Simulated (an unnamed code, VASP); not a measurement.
# WS2: VASP beside the unnamed code

```xyz
3
Lattice="3.1307 0.0000 0.0000 -1.5654 2.7113 0.0000 0.0000 0.0000 25.0152" Properties=species:S:1:pos:R:3 pbc="T T T"
S     1.5654    0.9038   14.5288
S     1.5654    0.9038   17.7053
W    -1.5654    2.7113   16.1395
```

Alike in both runs: task single point; functional PBEsol; dispersion D4; k mesh 12 × 12 × 1; occupations gaussian, width 0.04 eV; no spin polarisation.

|  | VASP | unnamed code |
| --- | --- | --- |
| version | VASP 6.6.1 | unnamed code |
| potentials or method | VASP PAW PBE potentials, release 64 (S, W_sv), cutoff 400 eV | scalar-relativistic, plane waves, PAW |
| valence electrons in the cell | 26 | 26 |

```csv
,VASP,unnamed code,unnamed code less VASP
gap on the k mesh at the Fermi level (eV),1.92,1.92,0.000
least direct gap on the mesh (eV),2.05,2.05,-0.003
rms of the force components (eV/Å),0.338,0.341,+0.0035
```

VASP's potentials were made for PBE, not for PBEsol, and the unnamed code warns of the same on its side. The unnamed code's warnings: xc potential rough in thin density.

Spin-orbit coupling is off throughout.

How long it took:

|  | VASP | unnamed code |
| --- | --- | --- |
| wall time | not given | 1.3 s |
| run on | 1 core | 4 threads |
| processor | Intel Xeon 8259CL | AMD EPYC 9R45 (Zen 5) |
| launch command | `mpirun -np 1 vasp_std > vasp.out` | `dft run input.yaml --threads 4 --pin off --max-ram 10240MiB --backend cpu --events-out ev --progress --plain --runs-dir out` |

Each run was timed once on a shared host, so it is rough. A run may also have computed things that aren't shown. The unnamed code was a development build. These times show the scale of the cost.
